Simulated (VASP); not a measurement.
# PtSe2 (P-3m1) in VASP: further runs

PtSe2 is run at these levels: PBE, r2SCAN; tasks: single point.

All numbers are computed with VASP 6.6.1; they aren't measurements. Logs are shortened: lines on timing, memory, paths and dates and some standing lists are left out, and cuts for length are marked.

### 1 The cell of the first run

It takes space group P-3m1 (No. 164, trigonal). The conventional cell has a = 3.729 Å, b = 3.729 Å, c = 5.277 Å, α = 90.00°, β = 90.00°, γ = 120.00°. Within 3.3 Å of Pt (site symmetry -3m) lie 6 Se at 2.51 Å. Se (site symmetry 3m) has 3 Pt at 2.51 Å and 6 Se at 3.37 to 3.44 Å within 3.5 Å.

### 2 Single point, PBE

Input file INCAR:

```
PREC = Accurate ; ENCUT = 500
EDIFF = 1E-6 ; ISMEAR = -1
SIGMA = 0.02 ; LREAL = F
LASPH = T ; NELM = 120
ALGO = Normal ; ISIF = 2
LWAVE = F ; LCHARG = T
GGA = PE ; LELF = T
LVHAR = T ; NBANDS = 18
GGA_COMPAT = F
```

Input file KPOINTS:

```
Automatic mesh
0
Gamma
  6 6 4
```

Input file POSCAR:

```
PtSe2
1.0
    3.7286503637      0.0000000000      0.0000000000
   -1.8643251819      3.2291059368      0.0000000000
    0.0000000000      0.0000000000      5.2771566385
Pt Se
1 2
Direct
    0.0000000000      0.0000000000      0.0000000000
    0.3333333333      0.6666666667      0.2462188963
    0.6666666667      0.3333333333      0.7537811037
```

Potentials or basis: VASP PAW PBE potentials, release 64 (Pt, Se).

Started as:

```console
$ cat potpaw_PBE.64/Pt/POTCAR potpaw_PBE.64/Se/POTCAR > POTCAR
$ mpirun -np 1 vasp_std > vasp.out
```

OUTCAR:

```text
PREC = Accurate
   ENCUT = 500
   EDIFF = 1E-6
   ISMEAR = -1
   LREAL = F
   LASPH = T
   NELM = 120
   ISIF = 2
   GGA = PE

 ion  position               nearest neighbor table
   1  0.000  0.000  0.000-   2 2.51   3 2.51   3 2.51   2 2.51   3 2.51   2 2.51
   2  0.333  0.667  0.246-   1 2.51   1 2.51   1 2.51
   3  0.667  0.333  0.754-   1 2.51   1 2.51   1 2.51

  LATTYP: Found a hexagonal cell.
 ALAT       =     3.7286503637
 C/A-ratio  =     1.4152994043

  Lattice vectors:

 A1 = (   3.7286503637,   0.0000000000,   0.0000000000)
 A2 = (  -1.8643251819,   3.2291059368,   0.0000000000)
 A3 = (   0.0000000000,   0.0000000000,   5.2771566385)

Analysis of symmetry for initial positions (statically):
=====================================================================
 Subroutine PRICEL returns:
 Original cell was already a primitive cell.

 Routine SETGRP: Setting up the symmetry group for a
 hexagonal supercell.

 Subroutine GETGRP returns: Found 12 space group operations
 (whereof 12 operations were pure point group operations)
 out of a pool of 24 trial point group operations.

The static configuration has the point symmetry D_3d.

Analysis of symmetry for dynamics (positions and initial velocities):
=====================================================================
 Subroutine PRICEL returns:
 Original cell was already a primitive cell.

 Routine SETGRP: Setting up the symmetry group for a
 hexagonal supercell.

 Subroutine GETGRP returns: Found 12 space group operations
 (whereof 12 operations were pure point group operations)
 out of a pool of 24 trial point group operations.

The dynamic configuration has the point symmetry D_3d.

 Subroutine INISYM returns: Found 12 space group operations
 (whereof 12 operations are pure point group operations),
 and found     1 'primitive' translations

----------------------------------------------------------------------------------------

                                     Primitive cell

  volume of cell :      63.5381

  direct lattice vectors                    reciprocal lattice vectors
     3.728650364  0.000000000  0.000000000     0.268193556  0.154841622  0.000000000
    -1.864325182  3.229105937  0.000000000     0.000000000  0.309683243  0.000000000
     0.000000000  0.000000000  5.277156639     0.000000000  0.000000000  0.189495986

  length of vectors
     3.728650364  3.728650364  5.277156639     0.309683243  0.309683243  0.189495986

  position of ions in fractional coordinates (direct lattice)
[... 80 lines left out ...]
   EDIFF  = 0.1E-05   stopping-criterion for ELM
   LREAL  =      F    real-space projection
   EDIFFG = 0.1E-04   stopping-criterion for IOM
   NSW    =      0    number of steps for IOM
   IBRION =     -1    ionic relax: 0-MD 1-quasi-New 2-CG
   NFREE  =      0    steps in history (QN), initial steepest desc. (CG)
   ISIF   =      2    stress and relaxation
   ISYM   =      2    0-nonsym 1-usesym 2-fastsym
   POTIM  = 0.5000    time-step for ionic-motion
   TEBEG  =    0.0;   TEEND  =   0.0 temperature during run
   PSTRESS=    0.0 pullay stress
   NELECT =      22.0000    total number of electrons
   NUPDOWN=      -1.0000    fix difference up-down
   EMIN   =  10.00;   EMAX   =-10.00  energy-range for DOS
   EFERMI =   0.00;   METHOD = LEGACY
   ISMEAR =    -1;   SIGMA  =   0.02  broadening in eV -4-tet -1-fermi 0-gaus
   EFERMI_NEDOS =   21; number of points for ismear=-14 and -15
   IALGO  =     38    algorithm
   IMIX   =      4    mixing-type and parameters
     AMIX     =   0.40;   BMIX     =  1.00
     AMIX_MAG =   1.60;   BMIX_MAG =  1.00
  volume/ion in A,a.u.               =      21.18       142.93
  Fermi-wavevector in a.u.,A,eV,Ry     =   1.149576  2.172384 17.980444  1.321525
  Thomas-Fermi vector in A             =   2.286245
   LORBIT       =      0    0 simple, 1 ext, 2 COOP (PROOUT), +10 PAW based schemes
   GGA     = PE    functional components
   LHFCALC =     F    Hartree Fock is set to
   AEXX    =    0.0000 exact exchange contribution
   IVDW    =     0    specifies the selected vdW correction
   LEPSILON=     F    determine dielectric tensor
   LRPA    =     F    only Hartree local field effects (RPA)
 non-spin polarized calculation
  energy-cutoff  :      500.00
  volume of cell :       63.54
 maximum number of plane-waves:      1651
 NGX is ok and might be reduce to    28

 number of electron      21.9999999 magnetization

 Free energy of the ion-electron system (eV)
  ---------------------------------------------------
  ext. energy  EPLUGINS =         0.00000000
  ---------------------------------------------------
  free energy    TOTEN  =       -14.24735314 eV

  energy without entropy =      -14.24663124  energy(sigma->0) =      -14.24699219

 E-fermi :   6.0087     XC(G=0): -10.3852

 val. band max:        5.8458497210   @ k =   0.0000   0.1667   0.2500
 cond. band min:       6.0327588071   @ k =   0.3333   0.3333   0.0000
 fundamental gap:      0.1869090861
 Fermi energy:         6.0086606495

 k-point     1 :       0.0000    0.0000    0.0000
  band No.  band energies     occupation
      1      -9.4182      2.00000
      2      -6.9456      2.00000
      3      -0.9589      2.00000
      4      -0.2364      2.00000
      5      -0.2364      2.00000
      6       2.0901      2.00000
[... 481 lines left out ...]
      5      -0.1801      2.00000
      6       1.5472      2.00000
[... 10 lines left out ...]
     17      13.5837      0.00000
     18      15.9101      0.00000

------------------------ aborting loop because EDIFF is reached ----------------------------------------

  FORCE on cell =-STRESS in cart. coord.  units (eV):
  Direction    XX          YY          ZZ          XY          YZ          ZX
  --------------------------------------------------------------------------------------
  -------------------------------------------------------------------------------------
  Total        1.7277154      1.7277154      1.0201626     -0.0000000      0.0000000      0.0000000
  in kB       43.5661171     43.5661171     25.7244471     -0.0000000      0.0000000      0.0000000
  external PRESSURE =      37.6188938 kB  Pullay stress =       0.0000000 kB

 VOLUME and BASIS-vectors are now :
 -----------------------------------------------------------------------------
  energy-cutoff  :      500.00
  volume of cell :       63.54
      direct lattice vectors                 reciprocal lattice vectors
     3.728650364  0.000000000  0.000000000     0.268193556  0.154841622  0.000000000
    -1.864325182  3.229105937  0.000000000     0.000000000  0.309683243  0.000000000
     0.000000000  0.000000000  5.277156639     0.000000000  0.000000000  0.189495986

 POSITION                                       TOTAL-FORCE (eV/Angst)
 -----------------------------------------------------------------------------------
      0.00000      0.00000      0.00000        -0.000000      0.000000      0.000000
     -0.00000      2.15274      1.29934         0.000000     -0.000000      0.172467
      1.86433      1.07637      3.97782        -0.000000      0.000000     -0.172467
 -----------------------------------------------------------------------------------
    total drift:                               -0.000000      0.000000      0.000000

  FREE ENERGIE OF THE ION-ELECTRON SYSTEM (eV)
  ---------------------------------------------------
  free  energy   TOTEN  =       -14.2473531418 eV

  energy  without entropy=      -14.2466312409  energy(sigma->0) =      -14.24699219
```

Run time: 31 s. Hardware: 1 thread of Intel Xeon 8481C, shared host; peak memory 0.19 GiB.

Results:

- Free energy: -14.2474 eV
- Pressure: 3.8 GPa
- Largest force: 0.172 eV/Å
- Band gap on the k mesh: zero (bands 11 and 12 overlap by 0.15 eV)

Forces in eV/Å, atoms in the order of the input:
```
Pt   0.000  0.000  0.000
Se   0.000  0.000  0.172
Se   0.000  0.000 -0.172
```

Caveat: the cell stands under pressure; spin-orbit coupling is left out, which moves the levels of the heavy elements.

### 3 Single point, r2SCAN

POSCAR is that of step 2.

Input file INCAR.step1:

```
SYSTEM = PtSe2
ALGO = Normal
EDIFF = 1E-5
ENCUT = 550
GGA = PE
GGA_COMPAT = .FALSE.
ISMEAR = -1
LASPH = .TRUE.
LCHARG = .FALSE.
LREAL = .FALSE.
LWAVE = .TRUE.
NBANDS = 18
NELM = 120
PREC = Accurate
SIGMA = 0.02
```

Input file INCAR.step2:

```
SYSTEM = PtSe2
ALGO = Normal
EDIFF = 1E-6
ENCUT = 550
GGA_COMPAT = .FALSE.
ISIF = 2
ISMEAR = -1
ISTART = 1
LASPH = .TRUE.
LCHARG = .FALSE.
LMIXTAU = .TRUE.
LREAL = .FALSE.
LWAVE = .FALSE.
METAGGA = R2SCAN
NBANDS = 18
NELM = 120
PREC = Accurate
SIGMA = 0.02
```

Input file KPOINTS:

```
k-points
0
G
  6 6 4
  0 0 0
```

Potentials or basis: VASP PAW PBE potentials, release 64 (Pt, Se).

Started as:

```console
$ cat potpaw_PBE.64/Pt/POTCAR potpaw_PBE.64/Se/POTCAR > POTCAR
$ cp INCAR.step1 INCAR
$ mpirun -np 1 vasp_std > vasp.out
$ cp INCAR.step2 INCAR
$ mpirun -np 1 vasp_std > vasp.out
```

Run time: 63 s. Hardware: 1 thread of Intel Xeon 8481C, shared host; peak memory 0.21 GiB.

Results (log left out):

| Item | Value |
| --- | --- |
| Free energy | -81.4723 eV |
| Pressure | 1.4 GPa |
| Largest force | 0.009 eV/Å |
| Band gap on the k mesh | zero (bands 11 and 12 overlap by 0.02 eV) |

Forces in eV/Å, atoms in the order of the input:
```
Pt   0.000  0.000  0.000
Se   0.000  0.000 -0.009
Se   0.000  0.000  0.009
```

Stress tensor (GPa, compression positive):
```
1.49 0.00 0.00
0.00 1.49 0.00
0.00 0.00 1.36
```

Levels at points of the mesh, in eV from the Fermi level:
| k point | band 9 | band 10 | band 11 | band 12 | band 13 | band 14 |
| --- | --- | --- | --- | --- | --- | --- |
| (0.00, 0.00, 0.00) | -1.22 | -1.22 | 0.04 | 1.49 | 1.49 | 4.18 |
| (0.50, 0.00, 0.00) | -3.63 | -3.54 | -3.17 | 0.71 | 2.14 | 4.81 |
| (0.00, 0.00, 0.50) | -1.96 | -1.56 | -1.56 | 2.15 | 2.15 | 5.11 |
| (0.50, 0.00, 0.50) | -3.43 | -2.99 | -1.71 | 1.04 | 1.52 | 4.45 |

Caveat: the PAW data sets were made with another functional, which shifts forces and pressure a little; spin-orbit coupling is left out, which moves the levels of the heavy elements.

The gap in the log of VASP goes by the Fermi energy; the results here count the filled bands.